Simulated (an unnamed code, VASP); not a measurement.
SnO in VASP and in the unnamed code

Contents of INCAR:

```
PREC = Accurate
ENCUT = 520
EDIFF = 1E-6
ISMEAR = 0
SIGMA = 0.05
LREAL = False
LASPH = True
NELM = 120
ALGO = Normal
ISIF = 2
LWAVE = False
LCHARG = True
LDIPOL = True
IDIPOL = 3
DIPOL = 0.5 0.5 0.404
GGA = PE
IVDW = 12
LELF = True
LVHAR = True
LVACPOTAV = True
NBANDS = 50
GGA_COMPAT = False
NELMDL = -8
```

KPOINTS

```
Automatic mesh
0
Gamma
  7 7 1
```

POSCAR

```
SnO
1.0
    3.8201708766      0.0000000000      0.0000000000
    0.0000000000      3.8201708766      0.0000000000
    0.0000000000      0.0000000000     22.2260720666
Sn O
4 4
Direct
    0.5000000000      0.0000000000      0.2024649244
    0.0000000000      0.5000000000      0.3087831270
    0.0000000000      0.8750000000      0.5000000000
    0.5000000000      0.3750000000      0.6063182026
    0.0000000000      0.0000000000      0.2556240257
    0.5000000000      0.5000000000      0.2556240257
    0.5000000000      0.8750000000      0.5531591013
    0.0000000000      0.3750000000      0.5531591013
```

Input for the unnamed code:

```yaml
crystal:
  lattice:
    - [3.8201708766, 0.0, 0.0]
    - [0.0, 3.8201708766, 0.0]
    - [0.0, 0.0, 22.2260720666]
  atoms:
    - { symbol: Sn, position: [0.5, 0.0, 0.2024649244] }
    - { symbol: O, position: [0.0, 0.0, 0.2556240257] }
    - { symbol: O, position: [0.5, 0.5, 0.2556240257] }
    - { symbol: Sn, position: [0.0, 0.5, 0.308783127] }
    - { symbol: Sn, position: [0.0, 0.875, 0.5] }
    - { symbol: O, position: [0.5, 0.875, 0.5531591013] }
    - { symbol: O, position: [0.0, 0.375, 0.5531591013] }
    - { symbol: Sn, position: [0.5, 0.375, 0.6063182026] }
basis:
  ecutwfc: 420
kpoints:
  mp_grid: { grid: [7, 7, 1] }
hamiltonian:
  xc: pbe
  pseudopotentials: { kind: paw, paw: { folder: soft_1 } }
  dispersion: d3bj
scf:
  occupations: { method: gaussian, width: 0.05 }
output:
  forces: true
  eigenvalues: true
efield:
  axis: 3
  dipole_correction: true
  ramp_width: 0.04
```

Alike in both runs: task single point; functional PBE; dispersion D3(BJ); k mesh 7 × 7 × 1; occupations gaussian, width 0.05 eV; no spin polarisation.

|  | VASP | unnamed code |
| --- | --- | --- |
| version | VASP 6.6.1 | unnamed code |
| potentials or method | VASP PAW PBE potentials, release 64 (Sn_d, O) | scalar-relativistic, plane waves, PAW |
| plane-wave cutoff (eV) | 520 | 420 |
| valence electrons in the cell | 80 | 80 |

```csv
,VASP,unnamed code,unnamed code less VASP
gap on the k mesh at the Fermi level (eV),2.50,2.51,+0.007
least direct gap on the mesh (eV),2.58,2.62,+0.043
rms of the force components (eV/Å),0.045,0.012,-0.0324
```

Cost of the runs:

- unnamed code: 31 s of wall time on 1 thread of an Arm Neoverse V1, started by `dft run input.yaml --threads 1 --pin off --max-ram 3072MiB --backend cpu --events-out ev --progress --plain --runs-dir out`.

Each run was timed once on a shared host, so it is rough. A time includes anything else that the run computed. The unnamed code was a development build. These times show the scale of the cost.
